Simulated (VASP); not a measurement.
# SiB5 (P-3m1) in VASP: a series of runs

The runs below take SiB5 through relaxation of cell and atoms, with PBE.

All numbers are computed with VASP 6.6.1; they aren't measurements. Logs are shortened: lines on timing, memory, paths and dates and some standing lists are left out, and cuts for length are marked.

### 1 The cell of the first run

Symmetry: P-3m1, No. 164, trigonal system. Conventional cell: a = 3.374 Å, b = 3.374 Å, c = 6.199 Å, α = 90.00°, β = 90.00°, γ = 120.00°. Within 2.7 Å of Si (site symmetry -3m) lie 6 B at 2.05 Å. Within 2.7 Å of B (site symmetry 3m) lie 3 Si at 2.05 Å and 4 B at 2.34 to 2.40 Å. B (site symmetry 3m) has 7 B at 1.95 to 2.40 Å within 2.6 Å. Within 2.6 Å of B (site symmetry -3m) lie 6 B at 1.95 Å.

The cell was generated, and may not be a known phase.

### 2 Relaxation of cell and atoms, PBE

Input file INCAR:

```
SYSTEM = SiB5
PREC = Accurate ; ENCUT = 500
EDIFF = 1E-7 ; ISMEAR = 0
SIGMA = 0.2 ; LREAL = .FALSE.
LASPH = .TRUE. ; NELM = 120
ALGO = Normal ; ISIF = 3
LWAVE = .FALSE. ; LCHARG = .FALSE.
GGA = PE ; IBRION = 2
NSW = 36 ; EDIFFG = -0.08
GGA_COMPAT = .FALSE. ; NELMIN = 4
```

Input file KPOINTS:

```
regular mesh
0
G
  6 6 3
  0 0 0
```

Input file POSCAR:

```
SiB5
1.0
    3.3741933900      0.0000000000      0.0000000000
   -1.6870966900      2.9221371900      0.0000000000
    0.0000000000      0.0000000000      6.1985289000
Si B
1 5
Direct
    0.0000000000      0.0000000000      0.5000000000
    0.3333333300      0.6666666700      0.3958953600
    0.6666666700      0.3333333300      0.6041046400
    0.3333333300      0.6666666700      0.0086163300
    0.6666666700      0.3333333300      0.9913836700
    0.0000000000      0.0000000000      0.0000000000
```

Potentials or basis: VASP PAW PBE potentials, release 64 (Si, B).

On the command line:

```bash
> cat potpaw_PBE.64/Si/POTCAR potpaw_PBE.64/B/POTCAR > POTCAR
> mpirun -np 1 vasp_std > vasp.out
```

OUTCAR:

```text
SYSTEM = SiB5
   PREC = Accurate
   ENCUT = 500
   EDIFF = 1E-7
   ISMEAR = 0
   LREAL = .FALSE.
   LASPH = .TRUE.
   NELM = 120
   ISIF = 3
   GGA = PE
   IBRION = 2
   NSW = 36
   EDIFFG = -0.08
   NELMIN = 4

 ion  position               nearest neighbor table
   1  0.000  0.000  0.500-   2 2.05   3 2.05   2 2.05   3 2.05   3 2.05   2 2.05
   2  0.333  0.667  0.396-   1 2.05   1 2.05   1 2.05
   3  0.667  0.333  0.604-   1 2.05   1 2.05   1 2.05
   4  0.333  0.667  0.009-   6 1.95   6 1.95   6 1.95   5 1.95   5 1.95   5 1.95
   5  0.667  0.333  0.991-   6 1.95   6 1.95   6 1.95   4 1.95   4 1.95   4 1.95
   6  0.000  0.000  0.000-   4 1.95   5 1.95   4 1.95   5 1.95   5 1.95   4 1.95

  LATTYP: Found a hexagonal cell.
 ALAT       =     3.3741933900
 C/A-ratio  =     1.8370402000

  Lattice vectors:

 A1 = (   3.3741933900,   0.0000000000,   0.0000000000)
 A2 = (  -1.6870966900,   2.9221371900,   0.0000000000)
 A3 = (   0.0000000000,   0.0000000000,   6.1985289000)

Analysis of symmetry for initial positions (statically):
=====================================================================
 Subroutine PRICEL returns:
 Original cell was already a primitive cell.

 Routine SETGRP: Setting up the symmetry group for a
 hexagonal supercell.

 Subroutine GETGRP returns: Found 12 space group operations
 (whereof 12 operations were pure point group operations)
 out of a pool of 24 trial point group operations.

The static configuration has the point symmetry D_3d.

Analysis of symmetry for dynamics (positions and initial velocities):
=====================================================================
 Subroutine PRICEL returns:
 Original cell was already a primitive cell.

 Routine SETGRP: Setting up the symmetry group for a
 hexagonal supercell.

 Subroutine GETGRP returns: Found 12 space group operations
 (whereof 12 operations were pure point group operations)
 out of a pool of 24 trial point group operations.

The dynamic configuration has the point symmetry D_3d.

 Subroutine INISYM returns: Found 12 space group operations
 (whereof 12 operations are pure point group operations),
 and found     1 'primitive' translations

----------------------------------------------------------------------------------------

                                     Primitive cell

  volume of cell :      61.1166
[... 94 lines left out ...]
   NFREE  =      1    steps in history (QN), initial steepest desc. (CG)
   ISIF   =      3    stress and relaxation
   ISYM   =      2    0-nonsym 1-usesym 2-fastsym
   POTIM  = 0.5000    time-step for ionic-motion
   TEBEG  =    0.0;   TEEND  =   0.0 temperature during run
   PSTRESS=    0.0 pullay stress
   NELECT =      19.0000    total number of electrons
   NUPDOWN=      -1.0000    fix difference up-down
   EMIN   =  10.00;   EMAX   =-10.00  energy-range for DOS
   EFERMI =   0.00;   METHOD = LEGACY
   ISMEAR =     0;   SIGMA  =   0.20  broadening in eV -4-tet -1-fermi 0-gaus
   EFERMI_NEDOS =   21; number of points for ismear=-14 and -15
   IALGO  =     38    algorithm
   IMIX   =      4    mixing-type and parameters
     AMIX     =   0.40;   BMIX     =  1.00
     AMIX_MAG =   1.60;   BMIX_MAG =  1.00
  volume/ion in A,a.u.               =      10.19        68.74
  Fermi-wavevector in a.u.,A,eV,Ry     =   1.109021  2.095745 16.734170  1.229927
  Thomas-Fermi vector in A             =   2.245555
   LORBIT       =      0    0 simple, 1 ext, 2 COOP (PROOUT), +10 PAW based schemes
   GGA     = PE    functional components
   LHFCALC =     F    Hartree Fock is set to
   AEXX    =    0.0000 exact exchange contribution
   IVDW    =     0    specifies the selected vdW correction
   LEPSILON=     F    determine dielectric tensor
   LRPA    =     F    only Hartree local field effects (RPA)
 conjugate gradient relaxation of ions
 non-spin polarized calculation
 Gauss-broadening in eV      SIGMA  =   0.20
  energy-cutoff  :      500.00
  volume of cell :       61.12
 maximum number of plane-waves:      1584
 NGX is ok and might be reduce to    28

--------------------------------------- Ionic step        1  -------------------------------------------

 number of electron      19.0000000 magnetization

 Free energy of the ion-electron system (eV)
  ---------------------------------------------------
  ext. energy  EPLUGINS =         0.00000000
  ---------------------------------------------------
  free energy    TOTEN  =       -31.37305711 eV

  energy without entropy =      -31.32602621  energy(sigma->0) =      -31.34954166

------------------------ aborting loop because EDIFF is reached ----------------------------------------

  FORCE on cell =-STRESS in cart. coord.  units (eV):
  Direction    XX          YY          ZZ          XY          YZ          ZX
  --------------------------------------------------------------------------------------
  -------------------------------------------------------------------------------------
  Total       -6.0781567     -6.0781567     -3.5437950     -0.0000000     -0.0000000     -0.0000000
  in kB     -159.3394341   -159.3394338    -92.9009102     -0.0000003     -0.0000000     -0.0000000
  external PRESSURE =    -137.1932593 kB  Pullay stress =       0.0000000 kB
[... 101 lines left out ...]
  FREE ENERGIE OF THE ION-ELECTRON SYSTEM (eV)
  ---------------------------------------------------
  free  energy   TOTEN  =       -32.2456131996 eV

  energy  without entropy=      -32.1987869529  energy(sigma->0) =      -32.22220008

[... ionic steps 4 to 20 ...]

--------------------------------------- Ionic step       21  -------------------------------------------

 number of electron      18.9999999 magnetization

------------------------ aborting loop because EDIFF is reached ----------------------------------------
[... 75 lines left out ...]
--------------------------------------- Ionic step       23  -------------------------------------------

 number of electron      18.9999999 magnetization

 Free energy of the ion-electron system (eV)
  ---------------------------------------------------
  ext. energy  EPLUGINS =         0.00000000
  ---------------------------------------------------
  free energy    TOTEN  =       -35.45530909 eV

  energy without entropy =      -35.41190160  energy(sigma->0) =      -35.43360535

 E-fermi :   7.2401     XC(G=0): -11.4594

 val. band max:        7.1638414659   @ k =   0.1667  -0.0000   0.3333
 cond. band min:       7.2438922516   @ k =   0.0000   0.1667   0.3333
 fundamental gap:      0.0800507857
 Fermi energy:         7.2401039143

 k-point     1 :       0.0000    0.0000    0.0000
  band No.  band energies     occupation
      1      -8.8948      2.00000
      2      -6.3755      2.00000
      3      -3.9036      2.00000
      4       1.4157      2.00000
      5       1.7287      2.00000
      6       6.2898      2.00000
      7       6.2898      2.00000
      8       7.6057      0.00973
      9       7.6057      0.00973
     10      11.1896      0.00000
     11      11.1896      0.00000
     12      11.4532      0.00000
     13      11.4532      0.00000
[... 287 lines left out ...]
  FREE ENERGIE OF THE ION-ELECTRON SYSTEM (eV)
  ---------------------------------------------------
  free  energy   TOTEN  =       -35.4553090930 eV

  energy  without entropy=      -35.4119015977  energy(sigma->0) =      -35.43360535

 reached required accuracy - stopping structural energy minimisation
```

CONTCAR:

```text
SiB5
   1.00000000000000
     2.8831471890399647   -0.0000000008612657   -0.0000000000000001
    -1.4415735909935097    2.4968787073086047    0.0000000000000000
    -0.0000000000000001    0.0000000000000000    7.2083665784879862
  Si              B
     1     5
Direct
     0.0000000000000000    1.0000000000000000    0.5000000000000000
     0.3333333300000021    0.6666666699999979    0.3097503305887274
     0.6666666699999979    0.3333333300000021    0.6902496694112724
     0.3333333300000021    0.6666666699999979    0.0761677284323947
     0.6666666699999979    0.3333333300000021    0.9238322715676054
     0.0000000000000000    1.0000000000000000    0.0000000000000000

  0.00000000E+00  0.00000000E+00  0.00000000E+00
  0.00000000E+00  0.00000000E+00  0.00000000E+00
  0.00000000E+00  0.00000000E+00  0.00000000E+00
  0.00000000E+00  0.00000000E+00  0.00000000E+00
  0.00000000E+00  0.00000000E+00  0.00000000E+00
  0.00000000E+00  0.00000000E+00  0.00000000E+00
```

Wall time 8.1 min (1 thread of Intel Xeon (Emerald Rapids), shared host); peak memory 0.19 GiB.

Results:

| Quantity | Value |
| --- | --- |
| Free energy | -35.4553 eV |
| Relaxed volume | 8.65 Å³/atom |
| Relaxed cell | a = 2.883 Å, b = 2.883 Å, c = 7.208 Å, α = 90.00°, β = 90.00°, γ = 120.00° |
| Space group after relaxing (to 0.1 Å) | P-3m1 (No. 164) |
| Energy gained by relaxing | 680.4 meV/atom |
| Ionic steps | 23 |
| Pressure after relaxing | -0.1 GPa |
| Largest force after relaxing | 0.046 eV/Å |
| Band gap on the k mesh | zero (an odd number of electrons rules out a gap without spin polarisation) |

Forces on the atoms (eV/Å):
```
Si   0.000  0.000  0.000
B    0.000  0.000 -0.046
B    0.000  0.000  0.046
B    0.000  0.000  0.003
B    0.000  0.000 -0.003
B    0.000  0.000  0.000
```

Step by step:
```csv
step,energy change (eV),largest force (eV/Å),pressure (GPa),volume (Å³)
1,0.0000,1.7986,-13.72,61.12
2,-0.7866,2.4452,2.83,53.71
3,-0.8726,2.7109,13.92,50.64
4,-1.3066,2.8336,16.48,49.36
5,-1.9916,0.6553,34.97,45.63
6,-1.9923,2.0528,26.53,46.82
7,-2.0391,1.5489,30.03,46.27
8,-2.5105,0.3486,17.07,48.84
9,-2.5840,1.2878,11.13,50.43
10,-2.8075,0.3709,2.05,52.62
11,-2.8570,0.9725,-5.72,54.92
12,-2.8606,0.8730,-4.36,54.47
13,-2.9546,0.9555,-4.02,54.42
14,-3.2471,1.9180,-2.73,54.16
15,-3.8260,1.8408,-2.06,53.18
16,-3.8990,1.6290,-2.01,52.48
17,-3.9806,0.8587,-2.14,52.18
18,-3.9842,0.6401,-2.07,52.11
19,-4.0453,0.4015,-0.88,51.89
20,-4.0756,0.3001,0.89,51.61
21,-4.0758,0.3421,1.07,51.58
22,-4.0802,0.1891,0.57,51.72
23,-4.0823,0.0463,-0.06,51.89
```

Final structure:
```
CELL_PARAMETERS angstrom
2.88315 0.00000 0.00000
-1.44157 2.49688 0.00000
0.00000 0.00000 7.20837
ATOMIC_POSITIONS crystal
Si 0.00000 0.00000 0.50000
B 0.33333 0.66667 0.30975
B 0.66667 0.33333 0.69025
B 0.33333 0.66667 0.07617
B 0.66667 0.33333 0.92383
B 0.00000 0.00000 0.00000
```

Levels at points of the mesh, in eV from the Fermi level:
```
           k point  band 7  band 8  band 9  band 10  band 11  band 12
(0.00, 0.00, 0.00)   -0.95    0.37    0.37     3.95     3.95     4.21
(0.50, 0.00, 0.00)   -5.45   -2.93   -1.76    -0.41     0.35     1.93
```

Caveat: the volume moved by over 15 % at a fixed basis, so the end points are rough; an odd number of electrons without spin polarisation forces a metal; a magnetic or distorted state may lie lower; the relaxation stopped at a loose force limit of 0.08 eV/Å, so its end isn't a converged minimum.

### 3 Relaxation of cell and atoms, PBE

This run uses another cell than the first one, of 9.94 Å³/atom.

Input file INCAR:

```
SYSTEM = SiB5
PREC = Accurate
ENCUT = 500
EDIFF = 1E-7
ISMEAR = 0
SIGMA = 0.2
LREAL = .FALSE.
LASPH = .TRUE.
NELM = 120
ALGO = Normal
ISIF = 3
LWAVE = .FALSE.
LCHARG = .FALSE.
GGA = PE
IBRION = 2
NSW = 36
EDIFFG = -0.08
GGA_COMPAT = .FALSE.
NELMIN = 4
```

Input file KPOINTS:

```
regular mesh
0
G
  5 5 3
  0 0 0
```

Input file POSCAR:

```
SiB5
1.0
    3.5784871500      0.0000000000      0.0000000000
   -1.7892435800      3.0990607800      0.0000000000
    0.0000000000      0.0000000000      5.3770185400
Si B
1 5
Direct
    0.0000000000      0.0000000000      0.0000000000
    0.3333333300      0.6666666700      0.7105327700
    0.6666666700      0.3333333300      0.2894672300
    0.5000000000      0.0000000000      0.0000000000
    0.0000000000      0.5000000000      0.0000000000
    0.5000000000      0.5000000000      0.0000000000
```

Potentials or basis: VASP PAW PBE potentials, release 64 (Si, B).

On the command line:

```bash
> cat potpaw_PBE.64/Si/POTCAR potpaw_PBE.64/B/POTCAR > POTCAR
> mpirun -np 1 vasp_std > vasp.out
```

Run time: 1.8 min. Hardware: 1 thread of Intel Xeon 8481C, shared host; peak memory 0.17 GiB.

Results (log left out):

```
Free energy                           : -30.6706 eV
Relaxed volume                        : 11.73 Å³/atom
Relaxed cell                          : a = 4.552 Å, b = 4.552 Å, c = 3.921 Å, α = 90.00°, β = 90.00°, γ = 120.00°
Space group after relaxing (to 0.1 Å) : P-3m1 (No. 164)
Energy gained by relaxing             : 761.8 meV/atom
Ionic steps                           : 16
Pressure after relaxing               : 0.8 GPa
Largest force after relaxing          : 0.020 eV/Å
Band gap on the k mesh                : zero (an odd number of electrons rules out a gap without spin polarisation)
```

Forces on the atoms (eV/Å):
```
Si   0.000  0.000  0.000
B    0.000  0.000 -0.020
B    0.000  0.000  0.020
B    0.000  0.000  0.000
B    0.000  0.000  0.000
B    0.000  0.000  0.000
```

Stress tensor (GPa, compression positive):
```
0.82 0.00 0.00
0.00 0.82 0.00
0.00 0.00 0.65
```

Step by step:
| step | energy change (eV) | largest force (eV/Å) | pressure (GPa) | volume (Å³) |
| --- | --- | --- | --- | --- |
| 1 | 0.0000 | 0.0760 | 37.64 | 59.63 |
| 2 | -2.7189 | 2.3870 | -16.35 | 80.60 |
| 3 | -2.9821 | 1.6133 | -7.90 | 73.94 |
| 4 | -2.9877 | 1.6951 | -8.96 | 74.59 |
| 5 | -3.7318 | 0.7309 | -3.13 | 69.92 |
| 6 | -3.8668 | 0.0224 | 1.51 | 67.81 |
| 7 | -3.8463 | 1.8172 | 16.45 | 63.46 |
| 8 | -3.8997 | 0.4758 | 6.13 | 66.21 |
| 9 | -4.2906 | 0.1943 | 2.36 | 68.57 |
| 10 | -4.3371 | 1.2546 | -7.39 | 74.02 |
| 11 | -4.5315 | 0.7879 | -3.79 | 71.96 |
| 12 | -4.5336 | 0.6869 | -2.81 | 71.35 |
| 13 | -4.5494 | 0.1873 | 1.30 | 70.31 |
| 14 | -4.5682 | 0.1954 | -0.62 | 70.81 |
| 15 | -4.5683 | 0.1833 | -0.57 | 70.80 |
| 16 | -4.5707 | 0.0200 | 0.76 | 70.36 |

Final structure:
```
Si B
1.0
     4.55196    0.00000    0.00000
    -2.27598    3.94211    0.00000
     0.00000    0.00000    3.92099
Si B
1 5
Direct
  0.00000 0.00000 0.00000
  0.33333 0.66667 0.75260
  0.66667 0.33333 0.24741
  0.50000 0.00000 0.00000
  0.00000 0.50000 0.00000
  0.50000 0.50000 0.00000
```

Levels at points of the mesh, in eV from the Fermi level:
```csv
k point,band 6,band 7,band 8,band 9,band 10,band 11,band 12,band 13
"(0.00, 0.00, 0.00)",-5.49,-4.39,-3.34,-1.56,-0.22,-0.22,2.62,4.20
```

Caveat: the k points lie up to 0.53 Å⁻¹ apart in the final cell, too coarse for converged energies and pressures of a metal; the volume moved by over 15 % at a fixed basis, so the end points are rough; an odd number of electrons without spin polarisation forces a metal; a magnetic or distorted state may lie lower.

The gap in the log of VASP goes by the Fermi energy; the results here count the filled bands.